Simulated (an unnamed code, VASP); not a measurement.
# One calculation of Ta, two programs

The input POSCAR:

```
Ta
1.0
   -1.4720941736      1.4720941736      2.0815411614
    1.4720941736     -1.4720941736      2.0815411614
    1.4720941736      1.4720941736     -2.0815411614
Ta
1
Direct
    0.0000000000      0.0000000000      0.0000000000
```

File INCAR.step1:

```
PREC     = Accurate       # precision mode
ENCUT    = 520            # plane-wave cutoff, eV
ISMEAR   = 0              # smearing method
SIGMA    = 0.15           # smearing width, eV
LREAL    = False          # projectors in reciprocal space
LASPH    = True           # aspherical terms in the spheres
NELM     = 60             # most SCF steps
NBANDS   = 12             # bands
GGA      = PE             # functional
ALGO     = Normal         # electronic algorithm
EDIFF    = 1E-4           # SCF threshold, eV
LWAVE    = True           # write WAVECAR
LCHARG   = False          # write CHGCAR
```

INCAR.step2

```
PREC     = Accurate       # precision mode
ENCUT    = 520            # plane-wave cutoff, eV
EDIFF    = 1E-6           # SCF threshold, eV
ISMEAR   = 0              # smearing method
SIGMA    = 0.15           # smearing width, eV
LREAL    = False          # projectors in reciprocal space
LASPH    = True           # aspherical terms in the spheres
NELM     = 60             # most SCF steps
ALGO     = Normal         # electronic algorithm
ISIF     = 2              # what is computed and relaxed
LWAVE    = False          # write WAVECAR
LCHARG   = True           # write CHGCAR
METAGGA  = R2SCAN         # meta-GGA
LMIXTAU  = True         
LELF     = True           # ELF
LVHAR    = True         
NBANDS   = 12             # bands
ISTART   = 1
```

The input KPOINTS:

```
regular mesh
0
Gamma
  28 28 28
```

Input for the unnamed code:

```yaml
crystal:
  lattice:
    - [-1.4720941736, 1.4720941736, 2.0815411614]
    - [1.4720941736, -1.4720941736, 2.0815411614]
    - [1.4720941736, 1.4720941736, -2.0815411614]
  atoms:
    - { symbol: Ta, position: [0.0, 0.0, 0.0] }
basis:
  ecutwfc: 500
kpoints:
  mp_grid: { grid: [28, 28, 28] }
hamiltonian:
  xc: r2scan
scf:
  occupations: { method: gaussian, width: 0.15 }
output:
  forces: true
  stress: true
  eigenvalues: true
```

Alike in both runs: task single point; functional r2SCAN; k mesh 28 × 28 × 28; occupations gaussian, width 0.15 eV; no spin polarisation.

```csv
,VASP,unnamed code
version,VASP 6.6.1,unnamed code
potentials or method,"VASP PAW PBE potentials, release 64 (Ta_pv)","scalar-relativistic, plane waves, PAW"
plane-wave cutoff (eV),520,500
valence electrons in the cell,11,13
```

```tsv
	VASP	unnamed code	unnamed code less VASP
gap on the k mesh at the Fermi level (eV)	none	none	-
pressure (GPa)	7.2	6.7	-0.52
```

VASP's potentials were made for PBE, not for r2SCAN. A gap of «none» marks a metal or a gap that the smearing closes. With one functional, cell and mesh, what is left measures potentials, basis and numerics. VASP's potentials hold 11 valence electrons a cell and the unnamed code's 13, so a difference there can come from the potentials and not from the codes.

Spin-orbit coupling is off throughout.

How long it took:

- unnamed code: 23 s of wall time on 1 thread of an Intel Xeon Platinum 8488C (Sapphire Rapids), started by `dft run input.yaml --threads 1 --pin off --max-ram 2560MiB --backend cpu --events-out ev --progress --plain --runs-dir out`.

Each run was timed once on a host shared with other jobs, which can slow it. A run may also have computed things that aren't shown. The unnamed code was a development build. These times show the scale of the cost.
